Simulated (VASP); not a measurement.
Runs of VASP 6.6.1 on Pd. The structure is that of space group Fm-3m (No. 225), or close to it. The cells are those of the table. 

| cell | gap on the mesh (eV) | pressure (GPa) |
| --- | --- | --- |
| a = 2.764, b = 2.764, c = 2.751 Å, angles 60.2, 60.2, 59.7°, 1 atom | none | -10.0 |
| a = 2.764, b = 2.764, c = 2.778 Å, angles 59.8, 59.8, 60.3°, 1 atom | none | -11.6 |
| a = 2.792, b = 2.792, c = 2.751 Å, angles 60.5, 60.5, 59.0°, 1 atom | none | (a) |
| a = 2.778, b = 2.778, c = 2.751 Å, angles 60.3, 60.3, 59.3°, 1 atom | none | -11.6 |

Alike in all rows: task electric field gradients; level LDA; potentials or basis VASP PAW LDA potentials, release 64 (Pd); no spin polarisation; k mesh 18 × 18 × 18; cutoff (eV) 400; smearing fermi-dirac 0.05 eV.

**Question.** Estimate the missing entries.

**Answer.** (a) -13.1.

Caveats: the cell stands under tension.

A k mesh can miss the band edges, and the runs leave out spin-orbit coupling on Pd.

A gap of «none» marks levels without a gap at the run's occupations.

Time and hardware: 4 timed runs behind this needed 27 to 50 s of wall time each, on one MPI rank of Intel Xeon (Emerald Rapids) or Intel Xeon 8481C. Launch command: `mpirun -np 1 vasp_std > vasp.out`. The hosts were shared with other jobs.
